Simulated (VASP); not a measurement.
# CdSe (P6_3mc) in VASP: single point with PBEsol

Aim: the single point of CdSe with PBEsol.

All numbers are computed with VASP 6.6.1; they aren't measurements. Logs are shortened: lines on timing, memory, paths and dates and some standing lists are left out, and cuts for length are marked.

### 1 The cell of the first run

The structure is hexagonal, space group P6_3mc (No. 186). Conventional cell: a = 4.302 Å, b = 4.302 Å, c = 7.022 Å, α = 90.00°, β = 90.00°, γ = 120.00°. Cd (site symmetry 3m) has 4 Se at 2.63 to 2.64 Å within 3.5 Å. Within 3.5 Å of Se (site symmetry 3m) lie 4 Cd at 2.63 to 2.64 Å.

### 2 Single point, PBEsol

Contents of INCAR:

```
  PREC = Accurate
  ENCUT = 520
  EDIFF = 1E-6
  ISMEAR = 0
  SIGMA = 0.02
  LREAL = F
  LASPH = T
  NELM = 80
  ALGO = Normal
  ISIF = 2
  LWAVE = F
  LCHARG = F
  GGA = PS
  NBANDS = 26
```

Contents of KPOINTS:

```
Automatic mesh
0
Gamma
  15 15 8
```

Contents of POSCAR:

```
CdSe
1.0
    4.3020373087      0.0000000000      0.0000000000
   -2.1510186543      3.7256735973      0.0000000000
    0.0000000000      0.0000000000      7.0215914313
Cd Se
2 2
Direct
    0.6666666667      0.3333333333      0.5001049934
    0.3333333333      0.6666666667      1.0001049934
    0.6666666667      0.3333333333      0.8757550066
    0.3333333333      0.6666666667      0.3757550066
```

Potentials or basis: VASP PAW PBE potentials, release 64 (Cd, Se).

Run with:

```sh
$ cat potpaw_PBE.64/Cd/POTCAR potpaw_PBE.64/Se/POTCAR > POTCAR
$ mpirun -np 1 vasp_std > vasp.out
```

OUTCAR:

```text
PREC = Accurate
   ENCUT = 520
   EDIFF = 1E-6
   ISMEAR = 0
   LREAL = F
   LASPH = T
   NELM = 80
   ISIF = 2
   GGA = PS

 ion  position               nearest neighbor table
   1  0.667  0.333  0.500-   4 2.63   4 2.63   4 2.63   3 2.64
   2  0.333  0.667  0.000-   3 2.63   3 2.63   3 2.63   4 2.64
   3  0.667  0.333  0.876-   2 2.63   2 2.63   2 2.63   1 2.64
   4  0.333  0.667  0.376-   1 2.63   1 2.63   1 2.63   2 2.64

  LATTYP: Found a hexagonal cell.
 ALAT       =     4.3020373087
 C/A-ratio  =     1.6321549367

  Lattice vectors:

 A1 = (   4.3020373087,   0.0000000000,   0.0000000000)
 A2 = (  -2.1510186543,   3.7256735973,   0.0000000000)
 A3 = (   0.0000000000,   0.0000000000,   7.0215914313)

Analysis of symmetry for initial positions (statically):
=====================================================================
 Subroutine PRICEL returns:
 Original cell was already a primitive cell.

 Routine SETGRP: Setting up the symmetry group for a
 hexagonal supercell.

 Subroutine GETGRP returns: Found 12 space group operations
 (whereof  6 operations were pure point group operations)
 out of a pool of 24 trial point group operations.

The static configuration has the point symmetry C_3v.
 The point group associated with its full space group is C_6v.

Analysis of symmetry for dynamics (positions and initial velocities):
=====================================================================
 Subroutine PRICEL returns:
 Original cell was already a primitive cell.

 Routine SETGRP: Setting up the symmetry group for a
 hexagonal supercell.

 Subroutine GETGRP returns: Found 12 space group operations
 (whereof  6 operations were pure point group operations)
 out of a pool of 24 trial point group operations.

The dynamic configuration has the point symmetry C_3v.
 The point group associated with its full space group is C_6v.

 Subroutine INISYM returns: Found 12 space group operations
 (whereof  6 operations are pure point group operations),
 and found     1 'primitive' translations

----------------------------------------------------------------------------------------

                                     Primitive cell

  volume of cell :     112.5420

  direct lattice vectors                    reciprocal lattice vectors
     4.302037309  0.000000000  0.000000000     0.232448007  0.134203920  0.000000000
    -2.151018654  3.725673597  0.000000000     0.000000000  0.268407839  0.000000000
     0.000000000  0.000000000  7.021591431     0.000000000  0.000000000  0.142417856

[... 88 lines left out ...]
   LREAL  =      F    real-space projection
   EDIFFG = 0.1E-04   stopping-criterion for IOM
   NSW    =      0    number of steps for IOM
   IBRION =     -1    ionic relax: 0-MD 1-quasi-New 2-CG
   NFREE  =      0    steps in history (QN), initial steepest desc. (CG)
   ISIF   =      2    stress and relaxation
   ISYM   =      2    0-nonsym 1-usesym 2-fastsym
   POTIM  = 0.5000    time-step for ionic-motion
   TEBEG  =    0.0;   TEEND  =   0.0 temperature during run
   PSTRESS=    0.0 pullay stress
   NELECT =      36.0000    total number of electrons
   NUPDOWN=      -1.0000    fix difference up-down
   EMIN   =  10.00;   EMAX   =-10.00  energy-range for DOS
   EFERMI =   0.00;   METHOD = LEGACY
   ISMEAR =     0;   SIGMA  =   0.02  broadening in eV -4-tet -1-fermi 0-gaus
   EFERMI_NEDOS =   21; number of points for ismear=-14 and -15
   IALGO  =     38    algorithm
   IMIX   =      4    mixing-type and parameters
     AMIX     =   0.40;   BMIX     =  1.00
     AMIX_MAG =   1.60;   BMIX_MAG =  1.00
  volume/ion in A,a.u.               =      28.14       189.87
  Fermi-wavevector in a.u.,A,eV,Ry     =   1.119620  2.115776 17.055582  1.253550
  Thomas-Fermi vector in A             =   2.256261
   LORBIT       =      0    0 simple, 1 ext, 2 COOP (PROOUT), +10 PAW based schemes
   GGA     = PS    functional components
   LHFCALC =     F    Hartree Fock is set to
   AEXX    =    0.0000 exact exchange contribution
   IVDW    =     0    specifies the selected vdW correction
   LEPSILON=     F    determine dielectric tensor
   LRPA    =     F    only Hartree local field effects (RPA)
 non-spin polarized calculation
 Gauss-broadening in eV      SIGMA  =   0.02
  energy-cutoff  :      520.00
  volume of cell :      112.54
 maximum number of plane-waves:      3056
 NGX is ok and might be reduce to    32

 number of electron      35.9999998 magnetization

 Free energy of the ion-electron system (eV)
  ---------------------------------------------------
  ext. energy  EPLUGINS =         0.00000000
  ---------------------------------------------------
  free energy    TOTEN  =       -12.35245088 eV

  energy without entropy =      -12.35245088  energy(sigma->0) =      -12.35245088

 E-fermi :   0.9143     XC(G=0):  -9.0905

 val. band max:        0.8148801959   @ k =   0.0000   0.0000   0.0000
 cond. band min:       1.3547647917   @ k =   0.0000   0.0000   0.0000
 fundamental gap:      0.5398845958
 Fermi energy:         0.9143396593

 k-point     1 :       0.0000    0.0000    0.0000
  band No.  band energies     occupation
      1     -11.8157      2.00000
      2     -11.4306      2.00000
      3      -7.0917      2.00000
      4      -7.0844      2.00000
      5      -7.0844      2.00000
      6      -7.0158      2.00000
[... 685 lines left out ...]
     25       8.9382      0.00000
     26       9.4541      0.00000

 [... further k-points ...]

------------------------ aborting loop because EDIFF is reached ----------------------------------------

  FORCE on cell =-STRESS in cart. coord.  units (eV):
  Direction    XX          YY          ZZ          XY          YZ          ZX
  --------------------------------------------------------------------------------------
  -------------------------------------------------------------------------------------
  Total        0.2290746      0.2290746      0.2443159      0.0000000     -0.0000000      0.0000000
  in kB        3.2611662      3.2611662      3.4781462      0.0000000     -0.0000000      0.0000000
  external PRESSURE =       3.3334929 kB  Pullay stress =       0.0000000 kB

 VOLUME and BASIS-vectors are now :
 -----------------------------------------------------------------------------
  energy-cutoff  :      520.00
  volume of cell :      112.54
      direct lattice vectors                 reciprocal lattice vectors
     4.302037309  0.000000000  0.000000000     0.232448007  0.134203920  0.000000000
    -2.151018654  3.725673597  0.000000000     0.000000000  0.268407839  0.000000000
     0.000000000  0.000000000  7.021591431     0.000000000  0.000000000  0.142417856

 POSITION                                       TOTAL-FORCE (eV/Angst)
 -----------------------------------------------------------------------------------
      2.15102      1.24189      3.51153         0.000000      0.000000     -0.000675
     -0.00000      2.48378      0.00074        -0.000000     -0.000000     -0.000675
      2.15102      1.24189      6.14919        -0.000000      0.000000      0.000675
     -0.00000      2.48378      2.63840         0.000000     -0.000000      0.000675
 -----------------------------------------------------------------------------------
    total drift:                               -0.000000     -0.000000      0.000181

  FREE ENERGIE OF THE ION-ELECTRON SYSTEM (eV)
  ---------------------------------------------------
  free  energy   TOTEN  =       -12.3524508784 eV

  energy  without entropy=      -12.3524508784  energy(sigma->0) =      -12.35245088
```

stdout:

```text
POSCAR found type information on POSCAR CdSe
 POSCAR found :  2 types and       4 ions
 scaLAPACK will be used
 -----------------------------------------------------------------------------
|                                                                             |
|                                                                             |
|     You enforced a specific xc type in the INCAR file but a different       |
|     I HOPE YOU KNOW WHAT YOU ARE DOING!                                     |
|                                                                             |
 -----------------------------------------------------------------------------

 LDA part: xc-table for (Slater+PW92), standard interpolation
 POSCAR, INCAR and KPOINTS ok, starting setup
 FFT: planning ... GRIDC
 FFT: planning ... GRID_SOFT
 FFT: planning ... GRID
 WAVECAR not read
 entering main loop
```

Run time: 2.8 min. Hardware: 1 thread of Intel Xeon Platinum 8488C (Sapphire Rapids), shared host; peak memory 0.47 GiB.

Results:

| Property | Result |
| --- | --- |
| Free energy | -12.3525 eV |
| Pressure | 0.3 GPa |
| Band gap on the k mesh | 0.54 eV |

Levels at points of the mesh, in eV from the valence-band top:
```tsv
k point	band 14	band 15	band 16	band 17	band 18	band 19	band 20	band 21	band 22	band 23
(0.00, 0.00, 0.00)	-0.78	-0.78	-0.05	0.00	0.00	0.54	2.10	5.78	5.78	6.06
(0.00, 0.00, 0.50)	-2.71	-0.41	-0.41	-0.41	-0.41	2.28	2.28	5.75	5.75	6.18
```

Caveat: semilocal functionals underestimate gaps, and a narrow one can read as zero; the PAW data sets were made with another functional, which shifts forces and pressure a little. A k mesh can miss the band edges.
